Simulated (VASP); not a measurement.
A run of VASP 6.6.1:

File INCAR:

```
PREC = Accurate
ENCUT = 600
EDIFF = 1E-6
ISMEAR = 0
SIGMA = 0.02
LREAL = False
LASPH = True
NELM = 120
ALGO = Normal
ISIF = 2
LWAVE = False
LCHARG = False
GGA = PS
NBANDS = 25
GGA_COMPAT = False
```

File KPOINTS:

```
Automatic mesh
0
Gamma
  8 8 8
```

Contents of POSCAR:

```
CO2
1.0
   -1.9747270000      1.9747270000      3.0140580000
    1.9747270000     -1.9747270000      3.0140580000
    1.9747270000      1.9747270000     -3.0140580000
C O
2 4
Direct
    0.7500000000      0.2500000000      0.5000000000
    0.0000000000      0.0000000000      0.0000000000
    0.7097980000      0.1250000000      0.0847980000
    0.0402020000      0.6250000000      0.9152020000
    0.3750000000      0.2902020000      0.4152020000
    0.8750000000      0.9597980000      0.5847980000
```

Potentials or basis: VASP PAW PBE potentials, release 64 (C, O).

The run is started by

```sh
$ cat potpaw_PBE.64/C/POTCAR potpaw_PBE.64/O/POTCAR > POTCAR
$ mpirun -np 1 vasp_std > vasp.out
```

Hardware: 1 thread of Intel Xeon 8481C, with other jobs on the host.

Question: Estimate the wall time of this run.

Answer: It took 2.2 min on 1 thread of Intel Xeon 8481C (shared host), peak memory 0.22 GiB. Counts: scf iterations 13, k points 59.
